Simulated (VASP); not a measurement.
# Ta (Immm) in VASP: notebook, part 2 of 2

VASP 6.6.1. The steps go on from the part before.

## Step 3: Single point, PBEsol (normal strain along x -0.0367, normal strain along z -0.1000)

INCAR

```
PREC = Accurate
ENCUT = 520
EDIFF = 1E-7
ISMEAR = 0
SIGMA = 0.15
LREAL = False
LASPH = True
NELM = 100
ALGO = Fast
ISIF = 2
LWAVE = False
LCHARG = False
GGA = PS
NBANDS = 12
```

KPOINTS

```
Automatic mesh
0
Gamma
  20 20 20
```

POSCAR

```
Ta
1.0
   -1.5800322441      1.6402286350      1.4762057715
    1.5800322441     -1.6402286350      1.4762057715
    1.5800322441      1.6402286350     -1.4762057715
Ta
1
Direct
    0.0000000000      0.0000000000      0.0000000000
```

Potentials or basis: VASP PAW PBE potentials, release 64 (Ta_pv).

The run is started by

```bash
$ cat potpaw_PBE.64/Ta_pv/POTCAR > POTCAR
$ mpirun -np 1 vasp_std > vasp.out
```

Run time: 2.4 min. Hardware: 1 thread of Intel Xeon Platinum 8559C (Emerald Rapids), shared host; peak memory 0.3 GiB.

Results (log left out):

```yaml
Free_energy: -12.2516 eV
Pressure: 40.1 GPa
Band_gap_on_the_k_mesh: zero (an odd number of electrons rules out a gap without spin polarisation)
```

Stress tensor (GPa, compression positive):
```
39.82  0.00  0.00
 0.00 32.90  0.00
 0.00  0.00 47.61
```

Levels at points of the mesh, in eV from the Fermi level:
```tsv
k point	band 3	band 4	band 5	band 6	band 7	band 8
(0.00, 0.00, 0.00)	-32.38	-8.56	-0.18	0.95	1.46	3.39
(0.50, 0.00, 0.00)	-32.48	-5.23	-2.29	2.64	4.04	6.71
(0.00, 0.50, 0.00)	-32.53	-5.26	-2.82	2.96	5.07	6.82
(0.50, 0.50, 0.00)	-32.36	-5.21	-1.16	2.00	3.21	5.25
(0.50, 0.50, 0.50)	-33.50	-5.11	-4.78	8.02	8.21	8.57
```

Caveat: the cell differs from its parent crystal (normal strain along x -0.0367, normal strain along z -0.1000); the stress differs along the axes, from 33 to 48 GPa; the PAW data sets were made with another functional, which shifts forces and pressure a little; spin-orbit coupling is left out, which moves the levels of the heavy elements.

## Step 4: Single point, PBEsol (normal strain along x +0.0367, normal strain along z -0.1500)

INCAR

```
  PREC = Accurate
  ENCUT = 520
  EDIFF = 1E-7
  ISMEAR = 0
  SIGMA = 0.15
  LREAL = False
  LASPH = True
  NELM = 60
  ALGO = Fast
  ISIF = 2
  LWAVE = False
  LCHARG = False
  GGA = PS
  NBANDS = 12
```

KPOINTS

```
regular mesh
0
Gamma
  20 20 20
```

POSCAR

```
Ta
1.0
   -1.7004250259      1.6402286350      1.3941943397
    1.7004250259     -1.6402286350      1.3941943397
    1.7004250259      1.6402286350     -1.3941943397
Ta
1
Direct
    0.0000000000      0.0000000000      0.0000000000
```

Potentials or basis: VASP PAW PBE potentials, release 64 (Ta_pv).

The run is started by

```bash
$ cat potpaw_PBE.64/Ta_pv/POTCAR > POTCAR
$ mpirun -np 1 vasp_std > vasp.out
```

OUTCAR:

```text
PREC = Accurate
   ENCUT = 520
   EDIFF = 1E-7
   ISMEAR = 0
   LREAL = False
   LASPH = True
   NELM = 60
   ISIF = 2
   GGA = PS

 ion  position               nearest neighbor table
   1  0.000  0.000  0.000-

  LATTYP: Found a body centered orthorhombic cell.
 ALAT       =     2.7883886794
 B/A-ratio  =     1.1764705883
 C/A-ratio  =     1.2196470589

  Lattice vectors:

 A1 = (  -1.7004250259,   1.6402286350,  -1.3941943397)
 A2 = (  -1.7004250259,  -1.6402286350,   1.3941943397)
[... 539 lines left out ...]
     11      21.7126      0.00000
     12      25.1795      0.00000

 [... further k-points ...]

------------------------ aborting loop because EDIFF is reached ----------------------------------------

  FORCE on cell =-STRESS in cart. coord.  units (eV):
  Direction    XX          YY          ZZ          XY          YZ          ZX
  --------------------------------------------------------------------------------------
  -------------------------------------------------------------------------------------
  Total        2.5849289      3.1078355      5.4136507      0.0000000     -0.0000000      0.0000000
  in kB      266.2649507    320.1278262    557.6421987      0.0000000     -0.0000000      0.0000000
  external PRESSURE =     381.3449919 kB  Pullay stress =       0.0000000 kB

 VOLUME and BASIS-vectors are now :
 -----------------------------------------------------------------------------
  energy-cutoff  :      520.00
  volume of cell :       15.55
      direct lattice vectors                 reciprocal lattice vectors
    -1.700425026  1.640228635  1.394194340     0.000000000  0.304835551  0.358630060
     1.700425026 -1.640228635  1.394194340     0.294044132  0.000000000  0.358630060
     1.700425026  1.640228635 -1.394194340     0.294044132  0.304835551  0.000000000

 POSITION                                       TOTAL-FORCE (eV/Angst)
 -----------------------------------------------------------------------------------
      0.00000      0.00000      0.00000         0.000000     -0.000000      0.000000
 -----------------------------------------------------------------------------------
    total drift:                                0.000000     -0.000000     -0.000000

  FREE ENERGIE OF THE ION-ELECTRON SYSTEM (eV)
  ---------------------------------------------------
  free  energy   TOTEN  =       -12.1961348554 eV

  energy  without entropy=      -12.1857485796  energy(sigma->0) =      -12.19094172
```

OSZICAR:

```text
N       E                     dE             d eps       ncg     rms          rms(c)
DAV:   1     0.612886208388E+02    0.61289E+02   -0.61445E+03 28132   0.899E+02
DAV:   2    -0.116315248489E+02   -0.72920E+02   -0.70925E+02 30992   0.251E+02
DAV:   3    -0.125985383740E+02   -0.96701E+00   -0.95850E+00 33388   0.272E+01
DAV:   4    -0.126006117281E+02   -0.20734E-02   -0.20731E-02 30208   0.138E+00
DAV:   5    -0.126006166462E+02   -0.49181E-05   -0.49178E-05 32664   0.647E-02    0.179E+01
RMM:   6    -0.123032777318E+02    0.29734E+00   -0.17695E-01 29983   0.354E+00    0.926E+00
RMM:   7    -0.121971162477E+02    0.10616E+00   -0.21072E-01 32118   0.379E+00    0.333E-01
RMM:   8    -0.121960810704E+02    0.10352E-02   -0.82014E-03 34737   0.929E-01    0.255E-01
RMM:   9    -0.121961559086E+02   -0.74838E-04   -0.74042E-04 35677   0.289E-01    0.467E-02
RMM:  10    -0.121961381378E+02    0.17771E-04   -0.91750E-05 35504   0.104E-01    0.728E-03
RMM:  11    -0.121961348182E+02    0.33197E-05   -0.13465E-05 36818   0.416E-02    0.543E-03
RMM:  12    -0.121961347599E+02    0.58260E-07   -0.22242E-06 35431   0.163E-02    0.537E-03
RMM:  13    -0.121961348554E+02   -0.95492E-07   -0.43047E-07 30753   0.735E-03
   1 F= -.12196135E+02 E0= -.12190942E+02  d E =-.103863E-01
```

stdout:

```text
POSCAR found type information on POSCAR Ta
 POSCAR found :  1 types and       1 ions
 scaLAPACK will be used
 -----------------------------------------------------------------------------
|                                                                             |
|                                                                             |
|     You enforced a specific xc type in the INCAR file but a different       |
|     I HOPE YOU KNOW WHAT YOU ARE DOING!                                     |
|                                                                             |
 -----------------------------------------------------------------------------

 LDA part: xc-table for (Slater+PW92), standard interpolation
 POSCAR, INCAR and KPOINTS ok, starting setup
 FFT: planning ... GRIDC
 FFT: planning ... GRID_SOFT
 FFT: planning ... GRID
 WAVECAR not read
 entering main loop
WARNING in EDDRMM: call to ZHEGV failed, returncode =   8  4     11
WARNING in EDDRMM: call to ZHEGV failed, returncode =   8  4     12
WARNING in EDDRMM: call to ZHEGV failed, returncode =   8  4     10
```

Run time: 2.3 min. Hardware: 1 thread of Intel Xeon Platinum 8559C (Emerald Rapids), shared host; peak memory 0.31 GiB.

What came out:

```yaml
Free_energy: -12.1961 eV
Pressure: 38.1 GPa
Band_gap_on_the_k_mesh: zero (an odd number of electrons rules out a gap without spin polarisation)
```

Levels at points of the mesh, in eV from the Fermi level:
| k point | band 1 | band 2 | band 3 | band 4 | band 5 | band 6 | band 7 | band 8 | band 9 | band 10 |
| --- | --- | --- | --- | --- | --- | --- | --- | --- | --- | --- |
| (0.00, 0.00, 0.00) | -32.76 | -32.75 | -32.59 | -8.72 | -1.20 | 1.61 | 1.87 | 2.02 | 5.90 | 14.34 |
| (0.50, 0.00, 0.00) | -34.61 | -33.37 | -32.95 | -5.38 | -3.29 | 3.02 | 4.36 | 7.84 | 8.79 | 12.47 |
| (0.00, 0.50, 0.00) | -34.64 | -33.32 | -32.91 | -5.35 | -2.83 | 2.74 | 3.48 | 7.74 | 8.53 | 12.44 |
| (0.50, 0.50, 0.00) | -34.61 | -32.98 | -32.65 | -5.35 | -0.06 | 1.19 | 1.65 | 4.27 | 8.68 | 13.13 |
| (0.50, 0.50, 0.50) | -34.23 | -34.10 | -33.42 | -5.32 | -4.75 | 7.66 | 7.82 | 7.90 | 8.52 | 8.79 |

Caveat: the cell differs from its parent crystal (normal strain along x +0.0367, normal strain along z -0.1500); the stress differs along the axes, from 27 to 56 GPa; the PAW data sets were made with another functional, which shifts forces and pressure a little; spin-orbit coupling is left out, which moves the levels of the heavy elements.

## Step 5: Single point, PBEsol (normal strain along x -0.0733, normal strain along z -0.0500)

INCAR

```
SYSTEM = Ta
PREC = Accurate
ENCUT = 520
EDIFF = 1E-6
ISMEAR = 0
SIGMA = 0.15
LREAL = .FALSE.
LASPH = .TRUE.
NELM = 80
ALGO = Fast
ISIF = 2
LWAVE = .FALSE.
LCHARG = .FALSE.
GGA = PS
NBANDS = 12
```

KPOINTS

```
regular mesh
0
G
  20 20 20
  0 0 0
```

POSCAR

```
Ta
1.0
   -1.5199998761      1.6402286350      1.5582172032
    1.5199998761     -1.6402286350      1.5582172032
    1.5199998761      1.6402286350     -1.5582172032
Ta
1
Direct
    0.0000000000      0.0000000000      0.0000000000
```

The run is started by

```bash
$ cat potpaw_PBE.64/Ta_pv/POTCAR > POTCAR
$ mpirun -np 1 vasp_std > vasp.out
```

Wall time 2 min (1 thread of Intel Xeon Platinum 8559C (Emerald Rapids), shared host); peak memory 0.3 GiB.

It converged, with:

| Property | Result |
| --- | --- |
| Free energy | -12.3239 eV |
| Pressure | 34.9 GPa |
| Band gap on the k mesh | zero (an odd number of electrons rules out a gap without spin polarisation) |

Stress tensor (GPa, compression positive):
```
40.12  0.00  0.00
 0.00 28.01  0.00
 0.00  0.00 36.52
```

Levels at points of the mesh, in eV from the Fermi level:
```tsv
k point	band 1	band 2	band 3	band 4	band 5	band 6	band 7	band 8	band 9	band 10
(0.00, 0.00, 0.00)	-32.45	-32.44	-32.43	-8.48	0.21	0.62	1.34	3.74	5.14	14.96
(0.50, 0.00, 0.00)	-34.34	-32.97	-32.43	-5.11	-1.51	2.14	3.61	5.56	9.18	12.79
(0.00, 0.50, 0.00)	-34.30	-33.10	-32.53	-5.15	-2.67	2.81	5.29	6.28	9.47	12.58
(0.50, 0.50, 0.00)	-34.34	-33.01	-32.47	-5.12	-1.92	2.37	3.92	6.08	9.21	12.68
(0.50, 0.50, 0.50)	-33.88	-33.68	-33.59	-4.93	-4.68	7.91	8.17	8.30	9.04	10.37
```

Caveat: the cell differs from its parent crystal (normal strain along x -0.0733, normal strain along z -0.0500); the stress differs along the axes, from 28 to 40 GPa; the PAW data sets were made with another functional, which shifts forces and pressure a little; spin-orbit coupling is left out, which moves the levels of the heavy elements.

## Step 6: The runs side by side

| cell | further INCAR settings | gap on the mesh (eV) | pressure (GPa) |
| --- | --- | --- | --- |
| a = 2.692 Å, angles 114.3, 104.9, 109.3°, 1 atom | ALGO = Fast; EDIFF = 1e-06; NBANDS = 12 | none | 49.5 |
| a = 2.714 Å, angles 108.8, 105.6, 114.1°, 1 atom | ALGO = Fast; EDIFF = 1e-07; NBANDS = 12 | none | 40.1 |
| a = 2.743 Å, angles 103.4, 106.6, 118.9°, 1 atom | ALGO = Fast; EDIFF = 1e-07; NBANDS = 12 | none | 38.1 |
| a = 2.726 Å, angles 112.2, 106.0, 110.3°, 1 atom | ALGO = Fast; EDIFF = 1e-06; NBANDS = 12 | none | 34.9 |

Alike in all rows: task single point; level PBEsol; potentials or basis VASP PAW PBE potentials, release 64 (Ta_pv); no spin polarisation; k mesh 20 × 20 × 20; cutoff (eV) 520; smearing gaussian 0.15 eV.

Caveats: the PAW data sets were made with another functional, which shifts forces and pressure a little; spin-orbit coupling is left out, which moves the levels of the heavy elements; the stress differs along the axes, from 40 to 58 GPa (at least some runs); the stress differs along the axes, from 33 to 48 GPa (at least some runs); the stress differs along the axes, from 27 to 56 GPa (at least some runs); the stress differs along the axes, from 28 to 40 GPa (at least some runs).

Absolute energies hang on the potentials; compare differences alone.
